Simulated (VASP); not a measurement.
CuO: single point with r2SCAN+D4

The system is CuO.

```
Cu O
1.0
     2.03675   -2.03340    0.15974
     2.03675    2.03340    0.15974
    -0.39428    0.00000    5.10390
Cu O
2 2
Direct
  0.50000 0.00000 0.50000
  0.00000 0.50000 0.00000
  0.50035 0.49965 0.75000
  0.49965 0.50035 0.25000
```

- Program: VASP 6.6.1
- Task: single point
- Functional: r2SCAN
- Dispersion: D4
- Potentials or basis: VASP PAW PBE potentials, release 64 (Cu_sv_GW, O)
- Cutoff: 900 eV
- k mesh: 10 × 10 × 5
- Occupations: fermi-dirac, width 0.05 eV
- Spin: no spin polarisation

| Quantity | Value |
| --- | --- |
| Pressure | -0.2 GPa |
| Band gap on the k mesh | zero (bands 25 and 26 overlap by 0.95 eV) |
| Dispersion energy per atom | -0.115 eV |

Levels at points of the mesh, in eV from the Fermi level:
```
           k point  band 21  band 22  band 23  band 24  band 25  band 26  band 27  band 28  band 29  band 30
(0.00, 0.00, 0.00)    -2.69    -2.69    -2.60    -2.26     0.69     0.70     1.77     6.56     7.86    14.06
(0.50, 0.00, 0.00)    -2.61    -2.19    -1.80    -1.75     0.25     0.49     3.82     6.41     7.13    11.70
(0.50, 0.50, 0.00)    -2.67    -2.67    -1.58    -1.40    -1.40     1.23     2.24     7.44    10.50    10.60
```

Wall time 19 min on 1 thread of Intel(R) Xeon(R) Platinum 8488C (Sapphire Rapids) (shared host), peak memory 0.53 GiB.

Caveat: the PAW data sets were made with another functional, which shifts forces and pressure a little; semilocal functionals often make such compounds metallic where correlation or magnetic order opens a gap, which also shifts bond lengths. With open d or f shells a metallic result of r2SCAN can be an artefact of self-interaction; +U or a hybrid may open a gap.
